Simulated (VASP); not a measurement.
CdS: single point with PBEsol

CdS:

```
Cd S
1.0
     2.91225   -2.91225    0.00000
     0.00000    0.00000    5.82449
    -2.91225   -2.91225    0.00000
Cd S
2 2
Direct
  0.00000 0.00000 0.00000
  0.50000 0.50000 0.50000
  0.00000 0.25000 0.50000
  0.50000 0.75000 0.00000
```

- Program: VASP 6.6.1
- Task: single point
- Functional: PBEsol
- Potentials or basis: VASP PAW PBE potentials, release 64 (Cd, S)
- Cutoff: 400 eV
- k mesh: 6 × 4 × 6
- Occupations: fermi-dirac, width 0.05 eV
- Spin: no spin polarisation
- Dipole correction: no
- Further INCAR settings: ALGO = Normal; EDIFF = 1e-06; NBANDS = 26

The pressure is 0.0 GPa and the band gap on the k mesh is 1.01 eV.

Levels at points of the mesh, in eV from the valence-band top:
| k point | band 15 | band 16 | band 17 | band 18 | band 19 | band 20 | band 21 | band 22 |
| --- | --- | --- | --- | --- | --- | --- | --- | --- |
| (0.00, 0.00, 0.00) | -1.93 | 0.00 | 0.00 | 0.00 | 1.01 | 3.38 | 4.25 | 6.44 |
| (0.50, 0.00, 0.00) | -2.10 | -2.10 | -0.79 | -0.79 | 4.21 | 4.21 | 6.02 | 6.02 |
| (0.00, 0.50, 0.00) | -1.05 | -1.05 | -1.05 | -1.05 | 3.50 | 3.50 | 4.70 | 4.70 |
| (0.50, 0.50, 0.00) | -0.77 | -0.77 | -0.77 | -0.77 | 2.89 | 2.89 | 6.91 | 6.91 |
| (0.50, 0.00, 0.50) | -1.93 | -1.93 | -1.93 | -1.93 | 3.38 | 3.38 | 4.25 | 4.25 |
| (0.50, 0.50, 0.50) | -2.34 | -2.34 | -2.25 | -2.25 | 5.31 | 5.31 | 5.40 | 5.40 |

Run time: 64 s on 1 thread of AMD EPYC (Zen 3), with other jobs on the host, peak memory 0.16 GiB.

Caveat: the PAW data sets were made with another functional, which shifts forces and pressure a little.
